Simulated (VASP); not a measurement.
Set up this calculation in VASP 6.6.1, as the native input.

| Item | Value |
| --- | --- |
| Task | single point |
| Functional | PBE |
| Potentials or basis | VASP PAW PBE potentials, release 64 (Al, Ga_d, P) |
| Cutoff | 500 eV |
| k mesh | 4 × 4 × 4 |
| Occupations | gaussian, width 0.2 eV |
| Spin | no spin polarisation |
| Dipole correction | no |
| Further INCAR settings | ALGO = Normal; EDIFF = 1e-06; NBANDS = 26 |

The structure of Al2GaP3 lies in POSCAR:

```
Al2GaP3
1.0
    2.5667068187     -5.4833633928      0.0000000000
    2.5667068187      5.4833633928      0.0000000000
    0.0000000000      0.0000000000      3.9800980949
Al Ga P
2 1 3
Direct
    0.3616808158      0.6383191842      0.5000000000
    0.6383191842      0.3616808158      0.5000000000
    0.0000000000      0.0000000000      0.0000000000
    0.5000000000      0.5000000000      0.0000000000
    0.1446320605      0.8553679395      0.5000000000
    0.8553679395      0.1446320605      0.5000000000
```

The cell was generated, and may not be a known phase.

One way to write it, as run:

INCAR

```
PREC = Accurate
ENCUT = 500
EDIFF = 1E-6
ISMEAR = 0
SIGMA = 0.2
LREAL = F
LASPH = T
NELM = 120
ALGO = Normal
ISIF = 2
LWAVE = F
LCHARG = F
GGA = PE
NBANDS = 26
GGA_COMPAT = F
```

KPOINTS

```
regular mesh
0
Gamma
  4 4 4
```

Potentials or basis: VASP PAW PBE potentials, release 64 (Al, Ga_d, P).

Run with:

```bash
$ cat potpaw_PBE.64/Al/POTCAR potpaw_PBE.64/Ga_d/POTCAR potpaw_PBE.64/P/POTCAR > POTCAR
$ mpirun -np 1 vasp_std > vasp.out
```

It gave:

The pressure is 0.0 GPa, the largest force is 0.022 eV/Å and the band gap on the k mesh is zero (bands 17 and 18 overlap by 0.88 eV).

Caveat: the k points lie up to 0.39 Å⁻¹ apart, too coarse for converged energies and pressures of a metal.

Wall time 65 s on 1 thread of Intel Xeon 8481C (shared host), peak memory 0.27 GiB.
